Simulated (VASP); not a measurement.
# HfSi (rocksalt type) (Fm-3m) in VASP: a series of runs

The runs below take HfSi (rocksalt type) through relaxation of cell and atoms, with PBEsol.

Program: VASP 6.6.1. These are calculated values, not measurements. Logs are shortened: lines on timing, memory, paths and dates and some standing lists are left out, and cuts for length are marked.

**1. The cell of the first run**

It takes space group Fm-3m (No. 225, cubic). Conventional cell: a = 4.403 Å, b = 4.403 Å, c = 4.403 Å, α = 90.00°, β = 90.00°, γ = 90.00°. Hf (site symmetry m-3m) has 6 Si at 2.20 Å within 2.9 Å. Within 2.9 Å of Si (site symmetry m-3m) lie 6 Hf at 2.20 Å.

**2. Relaxation of cell and atoms, PBEsol, target pressure 190 GPa, at which the enthalpy is minimised**

Contents of INCAR:

```
PREC = Accurate
ENCUT = 500
EDIFF = 1E-7
ISMEAR = -1
SIGMA = 0.1
LREAL = F
LASPH = T
NELM = 120
ALGO = Normal
ISIF = 3
LWAVE = F
LCHARG = F
GGA = PS
IBRION = 2
NSW = 32
EDIFFG = -0.005
PSTRESS = 1900.0
GGA_COMPAT = F
NELMIN = 4
```

Contents of KPOINTS:

```
Automatic mesh
0
Gamma
  15 15 15
```

Contents of POSCAR:

```
HfSi
1.0
    0.0000000000      2.2016759297      2.2016759297
    2.2016759297      0.0000000000      2.2016759297
    2.2016759297      2.2016759297      0.0000000000
Hf Si
1 1
Direct
    0.0000000000      0.0000000000      0.0000000000
    0.5000000000      0.5000000000      0.5000000000
```

Potentials or basis: VASP PAW PBE potentials, release 64 (Hf_pv, Si).

Launch:

```
cat potpaw_PBE.64/Hf_pv/POTCAR potpaw_PBE.64/Si/POTCAR > POTCAR
mpirun -np 1 vasp_std > vasp.out
```

OUTCAR:

```text
PREC = Accurate
   ENCUT = 500
   EDIFF = 1E-7
   ISMEAR = -1
   LREAL = F
   LASPH = T
   NELM = 120
   ISIF = 3
   GGA = PS
   IBRION = 2
   NSW = 32
   EDIFFG = -0.005
   PSTRESS = 1900.0
   NELMIN = 4

 ion  position               nearest neighbor table
   1  0.000  0.000  0.000-   2 2.20   2 2.20   2 2.20   2 2.20   2 2.20   2 2.20
   2  0.500  0.500  0.500-   1 2.20   1 2.20   1 2.20   1 2.20   1 2.20   1 2.20

  LATTYP: Found a face centered cubic cell.
 ALAT       =     4.4033518594

  Lattice vectors:

 A1 = (   0.0000000000,   2.2016759297,   2.2016759297)
 A2 = (   2.2016759297,   0.0000000000,   2.2016759297)
 A3 = (   2.2016759297,   2.2016759297,   0.0000000000)

Analysis of symmetry for initial positions (statically):
=====================================================================
 Subroutine PRICEL returns:
 Original cell was already a primitive cell.

 Routine SETGRP: Setting up the symmetry group for a
 face centered cubic supercell.

 Subroutine GETGRP returns: Found 48 space group operations
 (whereof 48 operations were pure point group operations)
 out of a pool of 48 trial point group operations.

The static configuration has the point symmetry O_h .

Analysis of symmetry for dynamics (positions and initial velocities):
=====================================================================
 Subroutine PRICEL returns:
 Original cell was already a primitive cell.

 Routine SETGRP: Setting up the symmetry group for a
 face centered cubic supercell.

 Subroutine GETGRP returns: Found 48 space group operations
 (whereof 48 operations were pure point group operations)
 out of a pool of 48 trial point group operations.

The dynamic configuration has the point symmetry O_h .

 Subroutine INISYM returns: Found 48 space group operations
 (whereof 48 operations are pure point group operations),
 and found     1 'primitive' translations

----------------------------------------------------------------------------------------

                                     Primitive cell

  volume of cell :      21.3447

  direct lattice vectors                    reciprocal lattice vectors
     0.000000000  2.201675930  2.201675930    -0.227099726  0.227099726  0.227099726
     2.201675930  0.000000000  2.201675930     0.227099726 -0.227099726  0.227099726
     2.201675930  2.201675930  0.000000000     0.227099726  0.227099726 -0.227099726

  length of vectors
     3.113639960  3.113639960  3.113639960     0.393348264  0.393348264  0.393348264

  position of ions in fractional coordinates (direct lattice)
     0.000000000  0.000000000  0.000000000
     0.500000000  0.500000000  0.500000000

  ion indices of the primitive-cell ions
   primitive index   ion index
                 1           1
                 2           2

----------------------------------------------------------------------------------------

 KPOINTS: Automatic mesh

Automatic generation of k-mesh.
 Grid dimensions read from file:
 generate k-points for:   15   15   15

 Generating k-lattice:

  Cartesian coordinates                     Fractional coordinates (reciprocal lattice)
    -0.015139982  0.015139982  0.015139982     0.066666667  0.000000000  0.000000000
     0.015139982 -0.015139982  0.015139982     0.000000000  0.066666667  0.000000000
     0.015139982  0.015139982 -0.015139982     0.000000000  0.000000000  0.066666667

  Length of vectors
     0.026223218  0.026223218  0.026223218

  Shift w.r.t. Gamma in fractional coordinates (k-lattice)
     0.000000000  0.000000000  0.000000000

 Subroutine IBZKPT returns following result:
 ===========================================

 Found    120 irreducible k-points:

 Following reciprocal coordinates:
            Coordinates               Weight
  0.000000  0.000000  0.000000      1.000000
  0.066667  0.000000  0.000000      8.000000
  0.133333  0.000000  0.000000      8.000000
  0.200000  0.000000  0.000000      8.000000
  0.266667  0.000000  0.000000      8.000000
  0.333333  0.000000  0.000000      8.000000
[... 16 lines left out ...]
  0.133333  0.133333  0.000000      6.000000
  0.200000  0.133333  0.000000     24.000000
 [... further k-points ...]
   k-points           NKPTS =    120   k-points in BZ     NKDIM =    120   number of bands    NBANDS=     11
   number of dos      NEDOS =    301   number of ions     NIONS =      2
   total plane-waves  NPLWV =  13824
   dimension x,y,z NGX =    24 NGY =   24 NGZ =   24
   dimension x,y,z NGXF=    48 NGYF=   48 NGZF=   48
   ions per type =               1   1
   NGX,Y,Z   is equivalent  to a cutoff of  12.81, 12.81, 12.81 a.u.
   NGXF,Y,Z  is equivalent  to a cutoff of  25.63, 25.63, 25.63 a.u.
 SYSTEM =  unknown system
   PREC   = accura    normal or accurate (medium, high low for compatibility)
   ISTART =      0    job   : 0-new  1-cont  2-samecut
   ICHARG =      2    charge: 1-file 2-atom 10-const
   ISPIN  =      1    spin polarized calculation?
[... 50 lines left out ...]
  ---------------------------------------------------
  free energy    TOTEN  =       -11.18773821 eV

  energy without entropy =      -11.17575368  energy(sigma->0) =      -11.18174594

------------------------ aborting loop because EDIFF is reached ----------------------------------------

  FORCE on cell =-STRESS in cart. coord.  units (eV):
  Direction    XX          YY          ZZ          XY          YZ          ZX
  --------------------------------------------------------------------------------------
  -------------------------------------------------------------------------------------
  Total       26.2096469     26.2096469     26.2096469      0.0000000      0.0000000     -0.0000000
  in kB     1967.3497490   1967.3497490   1967.3497490      0.0000000      0.0000000     -0.0000000
  external PRESSURE =      67.3497490 kB  Pullay stress =    1900.0000000 kB

 VOLUME and BASIS-vectors are now :
 -----------------------------------------------------------------------------
  energy-cutoff  :      500.00
  volume of cell :       21.34
      direct lattice vectors                 reciprocal lattice vectors
     0.000000000  2.201675930  2.201675930    -0.227099726  0.227099726  0.227099726
     2.201675930  0.000000000  2.201675930     0.227099726 -0.227099726  0.227099726
     2.201675930  2.201675930  0.000000000     0.227099726  0.227099726 -0.227099726
[... 84 lines left out ...]
  FREE ENERGIE OF THE ION-ELECTRON SYSTEM (eV)
  ---------------------------------------------------
  free  energy   TOTEN  =       -11.4421366759 eV

  energy  without entropy=      -11.4301069153  energy(sigma->0) =      -11.43612180

  enthalpy is  TOTEN    =        14.1203865646 eV   P V=       25.5625232405

--------------------------------------- Ionic step        4  -------------------------------------------

 number of electron      14.0000001 magnetization

 Free energy of the ion-electron system (eV)
  ---------------------------------------------------
  ext. energy  EPLUGINS =         0.00000000
  ---------------------------------------------------
  free energy    TOTEN  =       -11.43524337 eV

  energy without entropy =      -11.42321473  energy(sigma->0) =      -11.42922905

 E-fermi :  11.7477     XC(G=0): -13.8143

 val. band max:       11.7367694212   @ k =   0.2667   0.1333   0.0667
 cond. band min:      11.7743270587   @ k =   0.4000   0.3333   0.0667
 fundamental gap:      0.0375576374
 Fermi energy:        11.7477209473

 k-point     1 :       0.0000    0.0000    0.0000
  band No.  band energies     occupation
      1     -16.9937      2.00000
      2     -16.9937      2.00000
      3     -16.9937      2.00000
      4      -1.2128      2.00000
      5      10.6369      1.99997
      6      10.6369      1.99997
      7      10.6369      1.99997
      8      12.4721      0.00143
      9      12.4721      0.00143
     10      16.8933      0.00000
     11      16.8933      0.00000

 k-point     2 :       0.0667    0.0000    0.0000
  band No.  band energies     occupation
      1     -17.0657      2.00000
      2     -17.0016      2.00000
      3     -17.0016      2.00000
      4      -1.0311      2.00000
      5      10.3864      2.00000
      6      10.7024      1.99994
      7      10.7024      1.99994
      8      12.1883      0.02412
      9      12.1883      0.02412
     10      16.8403      0.00000
     11      17.4418      0.00000
[... 295 lines left out ...]
 k-point    24 :       0.2000    0.1333    0.0000
  band No.  band energies     occupation
      1     -17.4397      2.00000
      2     -17.1200      2.00000
      3     -17.1090      2.00000
      4       0.2650      2.00000
      5       9.1467      2.00000
      6       9.3138      2.00000
      7      10.9519      1.99930
      8      11.3292      1.97002
      9      13.0795      0.00000
     10      17.9745      0.00000
     11      18.6942      0.00000

 [... further k-points ...]

------------------------ aborting loop because EDIFF is reached ----------------------------------------

  FORCE on cell =-STRESS in cart. coord.  units (eV):
  Direction    XX          YY          ZZ          XY          YZ          ZX
  --------------------------------------------------------------------------------------
  -------------------------------------------------------------------------------------
  Total       25.5548863     25.5548863     25.5548863      0.0000000     -0.0000000      0.0000000
  in kB     1899.9449890   1899.9449890   1899.9449890      0.0000000     -0.0000000      0.0000000
  external PRESSURE =      -0.0550110 kB  Pullay stress =    1900.0000000 kB

 VOLUME and BASIS-vectors are now :
 -----------------------------------------------------------------------------
  energy-cutoff  :      500.00
  volume of cell :       21.55
      direct lattice vectors                 reciprocal lattice vectors
     0.000000000  2.208705627  2.208705627    -0.226376930  0.226376930  0.226376930
     2.208705627  0.000000000  2.208705627     0.226376930 -0.226376930  0.226376930
     2.208705627  2.208705627  0.000000000     0.226376930  0.226376930 -0.226376930

 POSITION                                       TOTAL-FORCE (eV/Angst)
 -----------------------------------------------------------------------------------
      0.00000      0.00000      0.00000        -0.000000     -0.000000     -0.000000
      2.20871      2.20871      2.20871         0.000000      0.000000      0.000000
 -----------------------------------------------------------------------------------
    total drift:                                0.000000     -0.000000     -0.000000

  FREE ENERGIE OF THE ION-ELECTRON SYSTEM (eV)
  ---------------------------------------------------
  free  energy   TOTEN  =       -11.4352433725 eV

  energy  without entropy=      -11.4232147277  energy(sigma->0) =      -11.42922905

  enthalpy is  TOTEN    =        14.1203828236 eV   P V=       25.5556261962

 reached required accuracy - stopping structural energy minimisation
```

Run time: 44 s. Hardware: 1 thread of AMD EPYC 9R45 (Zen 5), shared host; peak memory 0.14 GiB.

Results:

| Quantity | Value |
| --- | --- |
| Free energy | -11.4352 eV |
| Relaxed volume | 10.77 Å³/atom |
| Relaxed cell | a = 3.124 Å, b = 3.124 Å, c = 3.124 Å, α = 60.00°, β = 60.00°, γ = 60.00° |
| Space group after relaxing (to 0.1 Å) | Fm-3m (No. 225) |
| Energy change on relaxing (the run minimises the enthalpy) | -123.8 meV/atom |
| Ionic steps | 4 |
| Pressure after relaxing | 190.0 GPa |
| Band gap on the k mesh | zero (bands 7 and 8 overlap by 3.21 eV) |

The path:
| step | energy change (eV) | largest force (eV/Å) | pressure (GPa) | volume (Å³) |
| --- | --- | --- | --- | --- |
| 1 | 0.0000 | 0.0000 | 196.73 | 21.34 |
| 2 | -1.5455 | 0.0000 | 154.68 | 22.76 |
| 3 | -0.2544 | 0.0000 | 189.81 | 21.56 |
| 4 | -0.2475 | 0.0000 | 189.99 | 21.55 |

Final structure:
```
Hf Si
1.0
     0.00000    2.20871    2.20871
     2.20871    0.00000    2.20871
     2.20871    2.20871    0.00000
Hf Si
1 1
Direct
  0.00000 0.00000 0.00000
  0.50000 0.50000 0.50000
```

Caveat: the cell is relaxed towards a set pressure, so the run minimises the enthalpy, not the energy; the PAW data sets were made with another functional, which shifts forces and pressure a little; spin-orbit coupling is left out, which moves the levels of the heavy elements.

**3. Relaxation of cell and atoms, PBEsol, target pressure 190 GPa, at which the enthalpy is minimised**

This run uses another cell than the first one, of 10.73 Å³/atom.

Contents of INCAR:

```
ALGO = Normal
EDIFF = 1E-7
EDIFFG = -0.005
ENCUT = 500
GGA = PS
GGA_COMPAT = False
IBRION = 2
ISIF = 3
ISMEAR = -1
LASPH = True
LCHARG = False
LREAL = False
LWAVE = False
NELM = 120
NELMIN = 4
NSW = 60
PREC = Accurate
PSTRESS = 1900.0
SIGMA = 0.1
```

Contents of KPOINTS:

```
k-points
0
Gamma
  15 15 15
```

Contents of POSCAR:

```
HfSi
1.0
    0.0000000000      2.2058522990      2.2058522990
    2.2058522990      0.0000000000      2.2058522990
    2.2058522990      2.2058522990      0.0000000000
Hf Si
1 1
Direct
    0.0000000000      0.0000000000      0.0000000000
    0.5000000000      0.5000000000      0.5000000000
```

Potentials or basis: VASP PAW PBE potentials, release 64 (Hf_pv, Si).

Launch:

```
cat potpaw_PBE.64/Hf_pv/POTCAR potpaw_PBE.64/Si/POTCAR > POTCAR
mpirun -np 1 vasp_std > vasp.out
```

Run time: 38 s. Hardware: 1 thread of AMD EPYC 9R45 (Zen 5), shared host; peak memory 0.14 GiB.

The run converged. Its results:

```yaml
Free_energy: -11.4361 eV
Relaxed_volume: 10.78 Å³/atom
Relaxed_cell: a = 3.124 Å, b = 3.124 Å, c = 3.124 Å, α = 60.00°, β = 60.00°, γ = 60.00°
Space_group_after_relaxing_to_0.1_Å: Fm-3m (No. 225)
Energy_change_on_relaxing_the_run_minimises_the_enthalpy: -50.2 meV/atom
Ionic_steps: 3
Pressure_after_relaxing: 190.0 GPa
Band_gap_on_the_k_mesh: zero (bands 7 and 8 overlap by 3.21 eV)
```

The path:
```tsv
step	energy change (eV)	largest force (eV/Å)	pressure (GPa)	volume (Å³)
1	0.0000	0.0000	192.71	21.47
2	-0.6521	0.0000	174.96	22.04
3	-0.1005	0.0000	189.97	21.55
```

Final structure:
```yaml
crystal:
  lattice:
    - [0.00000, 2.20873, 2.20873]
    - [2.20873, 0.00000, 2.20873]
    - [2.20873, 2.20873, 0.00000]
  atoms:
    - { symbol: Hf, position: [0.00000, 0.00000, 0.00000] }
    - { symbol: Si, position: [0.50000, 0.50000, 0.50000] }
```

Levels at points of the mesh, in eV from the Fermi level:
| k point | band 5 | band 6 | band 7 | band 8 | band 9 | band 10 |
| --- | --- | --- | --- | --- | --- | --- |
| (0.00, 0.00, 0.00) | -1.11 | -1.11 | -1.11 | 0.72 | 0.72 | 5.15 |

Caveat: the cell is relaxed towards a set pressure, so the run minimises the enthalpy, not the energy; the PAW data sets were made with another functional, which shifts forces and pressure a little; spin-orbit coupling is left out, which moves the levels of the heavy elements.

**4. Relaxation of cell and atoms, PBEsol**

This run uses another cell than the first one, of 18.94 Å³/atom.

Contents of INCAR:

```
PREC     = Accurate       # precision mode
ENCUT    = 500            # plane-wave cutoff, eV
EDIFF    = 1E-7           # SCF threshold, eV
ISMEAR   = -1             # smearing method
SIGMA    = 0.1            # smearing width, eV
LREAL    = False          # projectors in reciprocal space
LASPH    = True           # aspherical terms in the spheres
NELM     = 120            # most SCF steps
ALGO     = Normal         # electronic algorithm
ISIF     = 3              # what is computed and relaxed
LWAVE    = False          # write WAVECAR
LCHARG   = False          # write CHGCAR
GGA      = PS             # functional
IBRION   = 2              # ionic algorithm
NSW      = 60             # ionic steps
EDIFFG   = -0.005         # ionic threshold
GGA_COMPAT= False        
NELMIN   = 4
```

Contents of KPOINTS:

```
Automatic mesh
0
Gamma
  13 13 13
```

Contents of POSCAR:

```
HfSi
1.0
    0.0000000000      2.6654685845      2.6654685845
    2.6654685845      0.0000000000      2.6654685845
    2.6654685845      2.6654685845      0.0000000000
Hf Si
1 1
Direct
    0.0000000000      0.0000000000      0.0000000000
    0.5000000000      0.5000000000      0.5000000000
```

Launch:

```
cat potpaw_PBE.64/Hf_pv/POTCAR potpaw_PBE.64/Si/POTCAR > POTCAR
mpirun -np 1 vasp_std > vasp.out
```

It took 47 s on 1 thread of AMD EPYC 9R45 (Zen 5), shared host; peak memory 0.16 GiB.

Results (log left out):

- Free energy: -17.4604 eV
- Relaxed volume: 18.59 Å³/atom
- Relaxed cell: a = 3.747 Å, b = 3.747 Å, c = 3.747 Å, α = 60.00°, β = 60.00°, γ = 60.00°
- Space group after relaxing (to 0.1 Å): Fm-3m (No. 225)
- Energy gained by relaxing: 2.5 meV/atom
- Ionic steps: 3
- Pressure after relaxing: 0.0 GPa
- Band gap on the k mesh: zero (bands 7 and 8 overlap by 0.43 eV)

Step by step:
```csv
step,energy change (eV),largest force (eV/Å),pressure (GPa),volume (Å³)
1,0.0000,0.0000,-2.26,37.87
2,0.0013,0.0000,2.69,36.43
3,-0.0050,0.0000,0.00,37.18
```

Final structure:
```
CELL_PARAMETERS angstrom
0.00000 2.64918 2.64918
2.64918 0.00000 2.64918
2.64918 2.64918 0.00000
ATOMIC_POSITIONS crystal
Hf 0.00000 0.00000 0.00000
Si 0.50000 0.50000 0.50000
```

Levels at points of the mesh, in eV from the Fermi level:
```csv
k point,band 5,band 6,band 7,band 8,band 9,band 10
"(0.00, 0.00, 0.00)",0.15,0.15,0.15,0.95,0.95,2.54
```

Caveat: the PAW data sets were made with another functional, which shifts forces and pressure a little; spin-orbit coupling is left out, which moves the levels of the heavy elements.

**5. Summary**

```csv
cell,k mesh,gap on the mesh (eV),pressure (GPa)
"relaxed to 190 GPa from a = 3.114 Å, angles 60.0°, 2 atoms",15 × 15 × 15,none,190.0
"relaxed to 190 GPa from a = 3.120 Å, angles 60.0°, 2 atoms",15 × 15 × 15,none,190.0
"relaxed from a = 3.770 Å, angles 60.0°, 2 atoms",13 × 13 × 13,none,0.0
```

Alike in all rows: task relaxation of cell and atoms; level PBEsol; potentials or basis VASP PAW PBE potentials, release 64 (Hf_pv, Si); no spin polarisation; cutoff (eV) 500; smearing fermi-dirac 0.1 eV.

Caveats: the PAW data sets were made with another functional, which shifts forces and pressure a little; spin-orbit coupling is left out, which moves the levels of the heavy elements; the cell is relaxed towards a set pressure, so the run minimises the enthalpy, not the energy (at least some runs).

Total energies depend on the potentials used, so only differences within one code and one set of settings carry meaning.

The gap in the log of VASP goes by the Fermi energy; the results here count the filled bands.